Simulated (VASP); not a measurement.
# Ga2O3 (R-3c) in VASP: single point with r2SCAN

Aim: the single point of Ga2O3 with r2SCAN.

All numbers are computed with VASP 6.6.1; they aren't measurements. Logs are shortened: lines on timing, memory, paths and dates and some standing lists are left out, and cuts for length are marked.

## Step 1: The cell of the first run

The structure is trigonal, space group R-3c (No. 167). The conventional cell has a = 5.058 Å, b = 5.058 Å, c = 13.624 Å, α = 90.00°, β = 90.00°, γ = 120.00°. Within 2.6 Å of Ga (site symmetry 3) lie 6 O at 1.95 to 2.11 Å. O (site symmetry 2) has 4 Ga at 1.95 to 2.11 Å and 8 O at 2.66 to 2.88 Å within 2.9 Å.

## Step 2: Single point, r2SCAN

The input, POSCAR:

```
Ga2O3
1.0
    2.5289754450      1.4601046700      4.5413080050
   -2.5289754450      1.4601046700      4.5413080050
    0.0000000000     -2.9202092900      4.5413080200
Ga O
4 6
Direct
    0.8556819681      0.8556819681      0.8556819681
    0.6443180319      0.6443180319      0.6443180319
    0.1443180319      0.1443180319      0.1443180319
    0.3556819681      0.3556819681      0.3556819681
    0.7500000000      0.4463101679      0.0536898321
    0.4463101679      0.0536898321      0.7500000000
    0.0536898321      0.7500000000      0.4463101679
    0.2500000000      0.5536898321      0.9463101679
    0.9463101679      0.2500000000      0.5536898321
    0.5536898321      0.9463101679      0.2500000000
```

The input, INCAR.step1:

```
SYSTEM = Ga2O3
PREC = Accurate
ENCUT = 660
ISMEAR = -1
SIGMA = 0.01
LREAL = .False.
LASPH = .True.
NELM = 120
NBANDS = 55
GGA = PE
ALGO = Normal
EDIFF = 1E-5
LWAVE = .True.
LCHARG = .False.
GGA_COMPAT = .False.
```

The input, INCAR.step2:

```
SYSTEM = Ga2O3
PREC = Accurate
ENCUT = 660
EDIFF = 1E-6
ISMEAR = -1
SIGMA = 0.01
LREAL = .False.
LASPH = .True.
NELM = 120
ALGO = Normal
ISIF = 2
LWAVE = .False.
LCHARG = .False.
METAGGA = R2SCAN
LMIXTAU = .True.
NBANDS = 55
ISTART = 1
GGA_COMPAT = .False.
```

The input, KPOINTS:

```
Automatic mesh
0
Gamma
  2 2 2
  0 0 0
```

Potentials or basis: VASP PAW PBE potentials, release 64 (Ga_d, O).

Started as:

```
> cat potpaw_PBE.64/Ga_d/POTCAR potpaw_PBE.64/O/POTCAR > POTCAR
> cp INCAR.step1 INCAR
> mpirun -np 1 vasp_std > vasp.out
> cp INCAR.step2 INCAR
> mpirun -np 1 vasp_std > vasp.out
```

OUTCAR:

```text
SYSTEM = Ga2O3
   PREC = Accurate
   ENCUT = 660
   EDIFF = 1E-6
   ISMEAR = -1
   LREAL = .False.
   LASPH = .True.
   NELM = 120
   ISIF = 2
   METAGGA = R2SCAN
   ISTART = 1

 ion  position               nearest neighbor table
   1  0.856  0.856  0.856-  10 1.95   9 1.95   8 1.95   7 2.11   5 2.11   6 2.11   2 2.88
   2  0.644  0.644  0.644-  10 1.95   8 1.95   9 1.95   5 2.11   7 2.11   6 2.11   1 2.88
   3  0.144  0.144  0.144-   6 1.95   7 1.95   5 1.95   9 2.11   8 2.11  10 2.11   4 2.88
   4  0.356  0.356  0.356-   6 1.95   5 1.95   7 1.95   8 2.11   9 2.11  10 2.11   3 2.88
   5  0.750  0.446  0.054-   4 1.95   3 1.95   2 2.11   1 2.11
   6  0.446  0.054  0.750-   3 1.95   4 1.95   1 2.11   2 2.11
   7  0.054  0.750  0.446-   3 1.95   4 1.95   1 2.11   2 2.11
   8  0.250  0.554  0.946-   2 1.95   1 1.95   4 2.11   3 2.11
   9  0.946  0.250  0.554-   1 1.95   2 1.95   3 2.11   4 2.11
  10  0.554  0.946  0.250-   1 1.95   2 1.95   3 2.11   4 2.11

  LATTYP: Found a trigonal (rhomboedric) cell.
 ALAT       =     5.3991759413
 COS(alpha) =     0.5612023825

  Lattice vectors:

 A1 = (   2.5289754450,   1.4601046700,   4.5413080050)
 A2 = (  -2.5289754450,   1.4601046700,   4.5413080050)
 A3 = (   0.0000000000,  -2.9202092900,   4.5413080200)

Analysis of symmetry for initial positions (statically):
=====================================================================
 Subroutine PRICEL returns:
 Original cell was already a primitive cell.

 Routine SETGRP: Setting up the symmetry group for a
 trigonal (rhombohedral) supercell.

 Subroutine GETGRP returns: Found 12 space group operations
 (whereof  6 operations were pure point group operations)
 out of a pool of 12 trial point group operations.

The static configuration has the point symmetry S_6 .
 The point group associated with its full space group is D_3d.

Analysis of symmetry for dynamics (positions and initial velocities):
=====================================================================
 Subroutine PRICEL returns:
 Original cell was already a primitive cell.

 Routine SETGRP: Setting up the symmetry group for a
 trigonal (rhombohedral) supercell.

 Subroutine GETGRP returns: Found 12 space group operations
 (whereof  6 operations were pure point group operations)
 out of a pool of 12 trial point group operations.

The dynamic configuration has the point symmetry S_6 .
[... 100 lines left out ...]
   NFREE  =      0    steps in history (QN), initial steepest desc. (CG)
   ISIF   =      2    stress and relaxation
   ISYM   =      2    0-nonsym 1-usesym 2-fastsym
   POTIM  = 0.5000    time-step for ionic-motion
   TEBEG  =    0.0;   TEEND  =   0.0 temperature during run
   PSTRESS=    0.0 pullay stress
   NELECT =      88.0000    total number of electrons
   NUPDOWN=      -1.0000    fix difference up-down
   EMIN   =  10.00;   EMAX   =-10.00  energy-range for DOS
   EFERMI =   0.00;   METHOD = LEGACY
   ISMEAR =    -1;   SIGMA  =   0.01  broadening in eV -4-tet -1-fermi 0-gaus
   EFERMI_NEDOS =   21; number of points for ismear=-14 and -15
   IALGO  =     38    algorithm
   IMIX   =      4    mixing-type and parameters
     AMIX     =   0.40;   BMIX     =  1.00
     AMIX_MAG =   1.60;   BMIX_MAG =  1.00
  volume/ion in A,a.u.               =      10.06        67.90
  Fermi-wavevector in a.u.,A,eV,Ry     =   1.565605  2.958564 33.349487  2.451118
  Thomas-Fermi vector in A             =   2.668056
   LORBIT       =      0    0 simple, 1 ext, 2 COOP (PROOUT), +10 PAW based schemes
   METAGGA = R2SCAN    functional components
   LHFCALC =     F    Hartree Fock is set to
   AEXX    =    0.0000 exact exchange contribution
   IVDW    =     0    specifies the selected vdW correction
   LEPSILON=     F    determine dielectric tensor
   LRPA    =     F    only Hartree local field effects (RPA)
 non-spin polarized calculation
  energy-cutoff  :      660.00
  volume of cell :      100.61
 maximum number of plane-waves:      3886
 NGX is ok and might be reduce to    48

 number of electron      88.0000001 magnetization

 Free energy of the ion-electron system (eV)
  ---------------------------------------------------
  ext. energy  EPLUGINS =         0.00000000
  ---------------------------------------------------
  free energy    TOTEN  =      -102.18624449 eV

  energy without entropy =     -102.18624449  energy(sigma->0) =     -102.18624449

 E-fermi :   3.8945     XC(G=0): -12.8908

 val. band max:        3.5455383692   @ k =   0.5000   0.5000   0.0000
 cond. band min:       6.7557551078   @ k =   0.0000   0.0000   0.0000
 fundamental gap:      3.2102167386
 Fermi energy:         3.8944528722

 k-point     1 :       0.0000    0.0000    0.0000
  band No.  band energies     occupation
      1     -15.8984      2.00000
      2     -14.0681      2.00000
      3     -14.0681      2.00000
      4     -14.0670      2.00000
      5     -14.0442      2.00000
      6     -14.0442      2.00000
[... 221 lines left out ...]
     54      15.8611      0.00000
     55      17.3355      0.00000

------------------------ aborting loop because EDIFF is reached ----------------------------------------

  FORCE on cell =-STRESS in cart. coord.  units (eV):
  Direction    XX          YY          ZZ          XY          YZ          ZX
  --------------------------------------------------------------------------------------
  -------------------------------------------------------------------------------------
  Total       -5.3028400     -5.3028400     -5.0476331      0.0000000     -0.0000000      0.0000000
  in kB      -84.4419587    -84.4419586    -80.3780669      0.0000000     -0.0000000      0.0000000
  external PRESSURE =     -83.0873281 kB  Pullay stress =       0.0000000 kB

 VOLUME and BASIS-vectors are now :
 -----------------------------------------------------------------------------
  energy-cutoff  :      660.00
  volume of cell :      100.61
      direct lattice vectors                 reciprocal lattice vectors
     2.528975445  1.460104670  4.541308005     0.197708523  0.114147069  0.073400291
    -2.528975445  1.460104670  4.541308005    -0.197708523  0.114147069  0.073400291
     0.000000000 -2.920209290  4.541308020     0.000000000 -0.228294138  0.073400293

 POSITION                                       TOTAL-FORCE (eV/Angst)
 -----------------------------------------------------------------------------------
      0.00000      0.00000     11.65775         0.000000     -0.000000     -0.064533
      0.00000      0.00000      8.77814         0.000000      0.000000      0.064533
      0.00000      0.00000      1.96618         0.000000      0.000000      0.064533
      0.00000      0.00000      4.84578         0.000000     -0.000000     -0.064533
      0.76802      1.58995      5.67664        -0.000010      0.000018     -0.000000
      0.99293     -1.46010      5.67664         0.000021     -0.000000     -0.000000
     -1.76095     -0.12985      5.67664        -0.000010     -0.000018      0.000000
     -0.76802     -1.58995      7.94729         0.000010     -0.000018      0.000000
      1.76095      0.12985      7.94729         0.000010      0.000018     -0.000000
     -0.99293      1.46010      7.94729        -0.000021     -0.000000     -0.000000
 -----------------------------------------------------------------------------------
    total drift:                               -0.000000      0.000000      0.000000

  FREE ENERGIE OF THE ION-ELECTRON SYSTEM (eV)
  ---------------------------------------------------
  free  energy   TOTEN  =      -102.1862444863 eV

  energy  without entropy=     -102.1862444863  energy(sigma->0) =     -102.18624449
```

OUTCAR.step1:

```text
SYSTEM = Ga2O3
   PREC = Accurate
   ENCUT = 660
   ISMEAR = -1
   LREAL = .False.
   LASPH = .True.
[... 464 lines left out ...]
     -0.76802     -1.58995      7.94729        -0.005965      0.010331     -0.000000
      1.76095      0.12985      7.94729        -0.005965     -0.010331      0.000000
     -0.99293      1.46010      7.94729         0.011929      0.000000     -0.000000
 -----------------------------------------------------------------------------------
    total drift:                               -0.000000      0.000000      0.000000

  FREE ENERGIE OF THE ION-ELECTRON SYSTEM (eV)
  ---------------------------------------------------
  free  energy   TOTEN  =       -59.2997297037 eV

  energy  without entropy=      -59.2997297037  energy(sigma->0) =      -59.29972970
```

Run time: 2.9 min. Hardware: 1 thread of Intel Xeon (Emerald Rapids), shared host; peak memory 0.36 GiB.

What came out:

| Property | Result |
| --- | --- |
| Free energy | -102.1862 eV |
| Pressure | -8.3 GPa |
| Largest force | 0.065 eV/Å |
| Band gap on the k mesh | 3.21 eV (least direct gap 3.30 eV) |

Forces on the atoms (eV/Å):
```
Ga   0.000  0.000 -0.065
Ga   0.000  0.000  0.065
Ga   0.000  0.000  0.065
Ga   0.000  0.000 -0.065
O    0.000  0.000  0.000
O    0.000  0.000  0.000
O    0.000  0.000  0.000
O    0.000  0.000  0.000
O    0.000  0.000  0.000
O    0.000  0.000  0.000
```

Stress tensor (GPa, compression positive):
```
-8.44  0.00  0.00
 0.00 -8.44  0.00
 0.00  0.00 -8.04
```

Caveat: the k points lie up to 0.75 Å⁻¹ apart; the PAW data sets were made with another functional, which shifts forces and pressure a little. A k mesh can miss the band edges.
